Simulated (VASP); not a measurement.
A run of VASP 6.6.1 is set up as follows.

Contents of INCAR:

```
ALGO     = Fast           # electronic algorithm
EDIFF    = 1E-7           # SCF threshold, eV
ENCUT    = 520            # plane-wave cutoff, eV
GGA      = PS             # functional
ISIF     = 2              # what is computed and relaxed
ISMEAR   = 0              # smearing method
LASPH    = True           # aspherical terms in the spheres
LCHARG   = False          # write CHGCAR
LREAL    = False          # projectors in reciprocal space
LWAVE    = False          # write WAVECAR
NBANDS   = 63             # bands
NELM     = 100            # most SCF steps
PREC     = Accurate       # precision mode
SIGMA    = 0.15           # smearing width, eV
```

KPOINTS

```
k-points
0
Gamma
  13 13 5
```

Contents of POSCAR:

```
SiNi3
1.0
    0.0000000000     -3.4612457362      0.0000000000
    0.0000000000      0.0000000000     -3.4612457362
   16.3837372087      0.0000000000      0.0000000000
Si Ni
3 9
Direct
    0.0000000000      0.0000000000      0.5809573598
    0.0000000000      0.0000000000      0.1584352341
    0.0000000000      0.0000000000      0.3696962969
    0.5000000000      0.5000000000      0.5809573598
    0.5000000000      0.5000000000      0.1584352341
    0.5000000000      0.5000000000      0.3696962969
    0.0000000000      0.5000000000      0.0528047027
    0.0000000000      0.5000000000      0.2640657655
    0.0000000000      0.5000000000      0.4753268284
    0.5000000000      0.0000000000      0.0528047027
    0.5000000000      0.0000000000      0.2640657655
    0.5000000000      0.0000000000      0.4753268284
```

Potentials or basis: VASP PAW PBE potentials, release 64 (Si, Ni).

The run is started by

```console
$ cat potpaw_PBE.64/Si/POTCAR potpaw_PBE.64/Ni/POTCAR > POTCAR
$ mpirun -np 1 vasp_std > vasp.out
```

Q: What does it give for the largest force?

A: 0.842 eV/Å.

Q: What does it give for the pressure?

A: -3.2 GPa.

Q: What does it give for the band gap on the k mesh?

A: Zero (bands 51 and 52 overlap by 0.12 eV).

Forces in eV/Å, atoms in the order of the input:
```
Si  -0.842  0.000  0.000
Si  -0.662  0.000  0.000
Si  -0.263  0.000  0.000
Ni   0.489  0.000  0.000
Ni  -0.377  0.000  0.000
Ni   0.165  0.000  0.000
Ni   0.529  0.000  0.000
Ni  -0.010  0.000  0.000
Ni   0.226  0.000  0.000
Ni   0.529  0.000  0.000
Ni  -0.010  0.000  0.000
Ni   0.226  0.000  0.000
```

Caveat: the cell differs from its parent crystal (the distance across one plane changed); the cell stands under tension; the PAW data sets were made with another functional, which shifts forces and pressure a little. Spin polarisation is off, so any magnetic state and its effect on volume and gap are missing.

Run time: the PBEsol single point behind this (12 atoms in its input) took 18 min (wall time) on one MPI rank of Intel Xeon 6975P-C (Granite Rapids). The host was shared, so the time is rough.
